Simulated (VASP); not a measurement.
# ReS2 in VASP: single point with LDA

Aim: the single point of ReS2 with LDA.

Program: VASP 6.6.1. These are calculated values, not measurements. Logs are shortened: lines on timing, memory, paths and dates and some standing lists are left out, and cuts for length are marked.

## (1) The cell of the first run

The cell holds a sheet with vacuum, 24 atoms: a = 6.336 Å, b = 6.438 Å, c = 23.000 Å, α = 90.00°, β = 90.00°, γ = 61.10°.

## (2) Single point, LDA

File INCAR:

```
PREC = Accurate
ENCUT = 520
EDIFF = 1E-6
ISMEAR = 0
SIGMA = 0.01
LREAL = F
LASPH = T
NELM = 120
ALGO = Normal
ISIF = 2
LWAVE = F
LCHARG = T
LELF = T
LVHAR = T
NBANDS = 94
GGA_COMPAT = F
NELMDL = -8
```

File KPOINTS:

```
regular mesh
0
Gamma
  4 4 1
```

File POSCAR:

```
ReS2
1.0
    6.3355089393      0.0000000000      0.0000000000
    3.1112149501      5.6366336777      0.0000000000
    0.0000000000      0.0000000000     23.0000000000
Re S
8 16
Direct
    0.1217509518      0.2112687337      0.3653067994
    0.2450136531      0.5872257259      0.3694618331
    0.6948876457      0.1860222256      0.3668415341
    0.6718826780      0.6124710129      0.3679249952
    0.2884176185      0.8779354004      0.6305241907
    0.4116803198      1.2538923926      0.6346792244
    0.8615543124      0.8526888923      0.6320589254
    0.8385493447      1.2791376796      0.6331423865
    0.8663834063      0.8035865928      0.3158850369
    0.3307780708      0.8320972237      0.3087007631
    0.0360291291      0.9663328396      0.4260844165
    0.0008929480      0.5029257807      0.4351155771
    0.5003993430      0.9948860370      0.4188878189
    0.8301116125      0.3387288555      0.2918739789
    0.5366324604      0.4597124372      0.4429240769
    0.3658437923      0.2955096511      0.2996888219
    1.0330500730      1.4702532595      0.5811024282
    0.4974447375      1.4987638904      0.5739181545
    0.2026957958      1.6329995063      0.6913018078
    0.1675596147      1.1695924474      0.7003329684
    0.6670660097      1.6615527037      0.6841052102
    0.9967782792      1.0053955222      0.5570913702
    0.7032991271      1.1263791039      0.7081414682
    0.5325104590      0.9621763178      0.5649062132
```

Potentials or basis: VASP PAW LDA potentials, release 64 (Re, S).

Launch:

```
$ cat potpaw_LDA.64/Re/POTCAR potpaw_LDA.64/S/POTCAR > POTCAR
$ mpirun -np 1 vasp_std > vasp.out
```

OUTCAR:

```text
PREC = Accurate
   ENCUT = 520
   EDIFF = 1E-6
   ISMEAR = 0
   LREAL = F
   LASPH = T
   NELM = 120
   ISIF = 2
   NELMDL = -8

 ion  position               nearest neighbor table
   1  0.122  0.211  0.365-  12 2.30  14 2.34  11 2.36  16 2.40  13 2.45  10 2.51   4 2.77   3 2.79
                             2 2.88
   2  0.245  0.587  0.369-  16 2.30  15 2.34  10 2.36  12 2.40   9 2.45  11 2.51   3 2.77   4 2.79
                             1 2.88
   3  0.695  0.186  0.367-  15 2.34  14 2.34  11 2.36  16 2.41  13 2.44   9 2.46   4 2.68   2 2.77
                             1 2.79
   4  0.672  0.612  0.368-  14 2.34  15 2.34  10 2.36  12 2.41   9 2.44  13 2.46   3 2.68   1 2.77
                             2 2.79
   5  0.288  0.878  0.631-  20 2.30  22 2.34  19 2.36  24 2.40  21 2.45  18 2.51   8 2.77   7 2.79
                             6 2.88
   6  0.412  0.254  0.635-  24 2.30  23 2.34  18 2.36  20 2.40  17 2.45  19 2.51   7 2.77   8 2.79
                             5 2.88
   7  0.862  0.853  0.632-  23 2.34  22 2.34  19 2.36  24 2.41  21 2.44  17 2.46   8 2.68   6 2.77
                             5 2.79
   8  0.839  0.279  0.633-  22 2.34  23 2.34  18 2.36  20 2.41  17 2.44  21 2.46   7 2.68   5 2.77
                             6 2.79
   9  0.866  0.804  0.316-   4 2.44   2 2.45   3 2.46
  10  0.331  0.832  0.309-   2 2.36   4 2.36   1 2.51
  11  0.036  0.966  0.426-   1 2.36   3 2.36   2 2.51
  12  0.001  0.503  0.435-   1 2.30   2 2.40   4 2.41
  13  0.500  0.995  0.419-   3 2.44   1 2.45   4 2.46
  14  0.830  0.339  0.292-   4 2.34   1 2.34   3 2.34
[... 8 lines left out ...]
  23  0.703  0.126  0.708-   7 2.34   6 2.34   8 2.34
  24  0.533  0.962  0.565-   6 2.30   5 2.40   7 2.41

  LATTYP: Found a simple monoclinic cell.
 ALAT       =     6.3355089393
 B/A-ratio  =     3.6303318676
 C/A-ratio  =     1.0162195780
 COS(beta)  =    -0.4832378589

  Lattice vectors:

 A1 = (   6.3355089393,   0.0000000000,   0.0000000000)
 A2 = (   0.0000000000,   0.0000000000,  23.0000000000)
 A3 = (  -3.1112149501,  -5.6366336777,   0.0000000000)

Analysis of symmetry for initial positions (statically):
=====================================================================
 Subroutine PRICEL returns:
 Original cell was already a primitive cell.

 Routine SETGRP: Setting up the symmetry group for a
 simple monoclinic supercell.

 Subroutine GETGRP returns: Found  1 space group operations
 (whereof  1 operations were pure point group operations)
 out of a pool of  4 trial point group operations.

The static configuration has the point symmetry C_1 .

Analysis of symmetry for dynamics (positions and initial velocities):
=====================================================================
 Subroutine PRICEL returns:
 Original cell was already a primitive cell.

 Routine SETGRP: Setting up the symmetry group for a
 simple monoclinic supercell.

 Subroutine GETGRP returns: Found  1 space group operations
 (whereof  1 operations were pure point group operations)
 out of a pool of  4 trial point group operations.

The dynamic configuration has the point symmetry C_1 .

 Subroutine INISYM returns: Found  1 space group operations
 (whereof  1 operations are pure point group operations),
 and found     1 'primitive' translations

----------------------------------------------------------------------------------------

                                     Primitive cell

  volume of cell :     821.3517

  direct lattice vectors                    reciprocal lattice vectors
     6.335508939  0.000000000  0.000000000     0.157840516 -0.087122173  0.000000000
     3.111214950  5.636633678  0.000000000     0.000000000  0.177410855  0.000000000
     0.000000000  0.000000000 23.000000000     0.000000000  0.000000000  0.043478261

  length of vectors
     6.335508939  6.438268221 23.000000000     0.180288384  0.177410855  0.043478261

  position of ions in fractional coordinates (direct lattice)
     0.121750952  0.211268734  0.365306799
     0.245013653  0.587225726  0.369461833
     0.694887646  0.186022226  0.366841534
     0.671882678  0.612471013  0.367924995
     0.288417618  0.877935400  0.630524191
     0.411680320  0.253892393  0.634679224
[... 16 lines left out ...]
     0.703299127  0.126379104  0.708141468
     0.532510459  0.962176318  0.564906213

  ion indices of the primitive-cell ions
   primitive index   ion index
                 1           1
                 2           2
                 3           3
                 4           4
                 5           5
                 6           6
[... 16 lines left out ...]
                23          23
                24          24

----------------------------------------------------------------------------------------

 KPOINTS: regular mesh

Automatic generation of k-mesh.
 Grid dimensions read from file:
 generate k-points for:    4    4    1

 Generating k-lattice:

  Cartesian coordinates                     Fractional coordinates (reciprocal lattice)
     0.039460129 -0.021780543  0.000000000     0.250000000 -0.000000000  0.000000000
     0.000000000  0.044352714  0.000000000     0.000000000  0.250000000  0.000000000
     0.000000000  0.000000000  0.043478261     0.000000000  0.000000000  1.000000000

  Length of vectors
     0.045072096  0.044352714  0.043478261

  Shift w.r.t. Gamma in fractional coordinates (k-lattice)
     0.000000000  0.000000000  0.000000000

 Subroutine IBZKPT returns following result:
 ===========================================

 Found     10 irreducible k-points:

 Following reciprocal coordinates:
            Coordinates               Weight
  0.000000  0.000000  0.000000      1.000000
  0.250000 -0.000000  0.000000      2.000000
  0.500000 -0.000000  0.000000      1.000000
  0.000000  0.250000  0.000000      2.000000
  0.250000  0.250000  0.000000      2.000000
  0.500000  0.250000  0.000000      2.000000
 -0.250000  0.250000  0.000000      2.000000
  0.000000  0.500000  0.000000      1.000000
  0.250000  0.500000  0.000000      2.000000
  0.500000  0.500000  0.000000      1.000000
   k-points           NKPTS =     10   k-points in BZ     NKDIM =     10   number of bands    NBANDS=     94
   number of dos      NEDOS =    301   number of ions     NIONS =     24
   total plane-waves  NPLWV = 414720
   dimension x,y,z NGX =    48 NGY =   48 NGZ =  180
   dimension x,y,z NGXF=    96 NGYF=   96 NGZF=  360
   ions per type =               8  16
   NGX,Y,Z   is equivalent  to a cutoff of  12.60, 12.39, 13.01 a.u.
   NGXF,Y,Z  is equivalent  to a cutoff of  25.19, 24.79, 26.02 a.u.
 SYSTEM =  unknown system
   PREC   = accura    normal or accurate (medium, high low for compatibility)
   ISTART =      0    job   : 0-new  1-cont  2-samecut
   ICHARG =      2    charge: 1-file 2-atom 10-const
   ISPIN  =      1    spin polarized calculation?
   LNONCOLLINEAR =      F non collinear calculations
   LSORBIT =      F    spin-orbit coupling
   LASPH  =      T    aspherical Exc in radial PAW
   ENCUT  =  520.0 eV  38.22 Ry    6.18 a.u.  11.78 11.97 42.76*2*pi/ulx,y,z
   NELM   =    120;   NELMIN=  2; NELMDL= -8     # of ELM steps
   EDIFF  = 0.1E-05   stopping-criterion for ELM
   LREAL  =      F    real-space projection
   EDIFFG = 0.1E-04   stopping-criterion for IOM
   NSW    =      0    number of steps for IOM
   IBRION =     -1    ionic relax: 0-MD 1-quasi-New 2-CG
   NFREE  =      0    steps in history (QN), initial steepest desc. (CG)
   ISIF   =      2    stress and relaxation
   ISYM   =      2    0-nonsym 1-usesym 2-fastsym
   POTIM  = 0.5000    time-step for ionic-motion
   TEBEG  =    0.0;   TEEND  =   0.0 temperature during run
   PSTRESS=    0.0 pullay stress
   NELECT =     152.0000    total number of electrons
   NUPDOWN=      -1.0000    fix difference up-down
   EMIN   =  10.00;   EMAX   =-10.00  energy-range for DOS
   EFERMI =   0.00;   METHOD = LEGACY
   ISMEAR =     0;   SIGMA  =   0.01  broadening in eV -4-tet -1-fermi 0-gaus
   EFERMI_NEDOS =   21; number of points for ismear=-14 and -15
   IALGO  =     38    algorithm
   IMIX   =      4    mixing-type and parameters
     AMIX     =   0.40;   BMIX     =  1.00
     AMIX_MAG =   1.60;   BMIX_MAG =  1.00
  volume/ion in A,a.u.               =      34.22       230.95
  Fermi-wavevector in a.u.,A,eV,Ry     =   0.932924  1.762971 11.841795  0.870347
  Thomas-Fermi vector in A             =   2.059572
   LORBIT       =      0    0 simple, 1 ext, 2 COOP (PROOUT), +10 PAW based schemes
   GGA     = CA    functional components
   LHFCALC =     F    Hartree Fock is set to
   AEXX    =    0.0000 exact exchange contribution
   IVDW    =     0    specifies the selected vdW correction
   LEPSILON=     F    determine dielectric tensor
   LRPA    =     F    only Hartree local field effects (RPA)
 non-spin polarized calculation
 Gauss-broadening in eV      SIGMA  =   0.01
  energy-cutoff  :      520.00
  volume of cell :      821.35
 maximum number of plane-waves:     22144
   NGX = 23   NGY = 23   NGZ = 85

 number of electron     151.9999999 magnetization

 Free energy of the ion-electron system (eV)
  ---------------------------------------------------
  ext. energy  EPLUGINS =         0.00000000
  ---------------------------------------------------
  free energy    TOTEN  =      -199.66053729 eV

  energy without entropy =     -199.66053729  energy(sigma->0) =     -199.66053729

 E-fermi :   0.1641     XC(G=0):  -6.2003

 val. band max:        0.0736503076   @ k =   0.0000   0.0000   0.0000
 cond. band min:       1.3811219264   @ k =   0.0000   0.0000   0.0000
 fundamental gap:      1.3074716189
 Fermi energy:         0.1640605199

 k-point     1 :       0.0000    0.0000    0.0000
  band No.  band energies     occupation
      1     -14.9257      2.00000
      2     -14.8186      2.00000
      3     -13.4836      2.00000
      4     -13.3868      2.00000
      5     -13.0930      2.00000
      6     -12.9987      2.00000
[... 80 lines left out ...]
     87       2.5417      0.00000
     88       2.5550      0.00000

 k-point     2 :       0.2500   -0.0000    0.0000
  band No.  band energies     occupation
      1     -14.6666      2.00000
      2     -14.5563      2.00000
      3     -13.4119      2.00000
      4     -13.3251      2.00000
      5     -13.2739      2.00000
      6     -13.1761      2.00000
[... 717 lines left out ...]
     87       2.5032      0.00000
     88       2.5276      0.00000

 k-point    10 :       0.5000    0.5000    0.0000
  band No.  band energies     occupation
      1     -14.0485      2.00000
      2     -13.9170      2.00000
      3     -13.8365      2.00000
      4     -13.8041      2.00000
      5     -13.2600      2.00000
      6     -13.2118      2.00000
[... 80 lines left out ...]
     87       2.4215      0.00000
     88       2.5445      0.00000
 [bands above 88 left out]

------------------------ aborting loop because EDIFF is reached ----------------------------------------

  FORCE on cell =-STRESS in cart. coord.  units (eV):
  Direction    XX          YY          ZZ          XY          YZ          ZX
  --------------------------------------------------------------------------------------
  -------------------------------------------------------------------------------------
  Total       -5.1472370     -3.8536410      1.1266565     -0.4868229     -0.1718027      0.0440946
  in kB      -10.0405058     -7.5171408      2.1977230     -0.9496256     -0.3351285      0.0860134
  external PRESSURE =      -5.1199745 kB  Pullay stress =       0.0000000 kB

 VOLUME and BASIS-vectors are now :
 -----------------------------------------------------------------------------
  energy-cutoff  :      520.00
  volume of cell :      821.35
      direct lattice vectors                 reciprocal lattice vectors
     6.335508939  0.000000000  0.000000000     0.157840516 -0.087122173  0.000000000
     3.111214950  5.636633678  0.000000000     0.000000000  0.177410855  0.000000000
     0.000000000  0.000000000 23.000000000     0.000000000  0.000000000  0.043478261

 POSITION                                       TOTAL-FORCE (eV/Angst)
 -----------------------------------------------------------------------------------
      1.42866      1.19084      8.40206         0.123216     -0.050456     -0.136290
      3.37927      3.30998      8.49762        -0.124752      0.008879      0.058787
      4.98122      1.04854      8.43736        -0.096861     -0.131591     -0.091200
      6.16225      3.45227      8.46227         0.067886      0.097878     -0.029765
      4.55872      4.94860     14.50206         0.120856     -0.012812     -0.041148
      3.39812      1.43110     14.59762        -0.127017      0.046522      0.153916
[... 16 lines left out ...]
      4.84895      0.71235     16.28725         0.048417     -0.051864     -0.090379
      6.36726      5.42344     12.99284         0.048458     -0.147147      0.076211
 -----------------------------------------------------------------------------------
    total drift:                               -0.000219     -0.000073     -0.000035

  FREE ENERGIE OF THE ION-ELECTRON SYSTEM (eV)
  ---------------------------------------------------
  free  energy   TOTEN  =      -199.6605372914 eV

  energy  without entropy=     -199.6605372914  energy(sigma->0) =     -199.66053729
```

Run time: 29 min. Hardware: 1 thread of AMD EPYC 9R45 (Zen 5), shared host; peak memory 0.87 GiB.

What came out:

- Free energy: -199.6605 eV
- Largest force: 0.650 eV/Å
- Band gap on the k mesh: 1.31 eV

Forces in eV/Å, atoms in the order of the input:
```
Re   0.123 -0.050 -0.136
Re  -0.125  0.009  0.059
Re  -0.097 -0.132 -0.091
Re   0.068  0.098 -0.030
Re   0.121 -0.013 -0.041
Re  -0.127  0.047  0.154
Re  -0.070 -0.102  0.048
Re   0.095  0.127  0.110
S    0.029  0.001  0.204
S   -0.041  0.163  0.129
S    0.102 -0.213 -0.606
S   -0.045  0.147 -0.090
S   -0.037  0.015 -0.331
S   -0.045  0.054  0.075
S    0.110 -0.095 -0.336
S    0.032 -0.091  0.079
S    0.036 -0.015  0.330
S   -0.103  0.219  0.600
S    0.040 -0.158 -0.136
S   -0.029  0.091 -0.092
S   -0.030 -0.001 -0.205
S   -0.106  0.097  0.321
S    0.048 -0.052 -0.090
S    0.048 -0.147  0.076
```

Levels at points of the mesh, in eV from the valence-band top:
```csv
k point,band 74,band 75,band 76,band 77,band 78,band 79
"(0.00, 0.00, 0.00)",-0.27,-0.19,0.00,1.31,1.39,1.95
"(0.50, 0.00, 0.00)",-0.43,-0.39,-0.30,1.54,1.57,1.83
"(0.00, 0.50, 0.00)",-0.33,-0.22,-0.17,1.65,1.69,1.79
"(0.50, 0.50, 0.00)",-0.40,-0.36,-0.33,1.59,1.67,1.76
```

Caveat: spin-orbit coupling is left out, which moves the levels of the heavy elements.
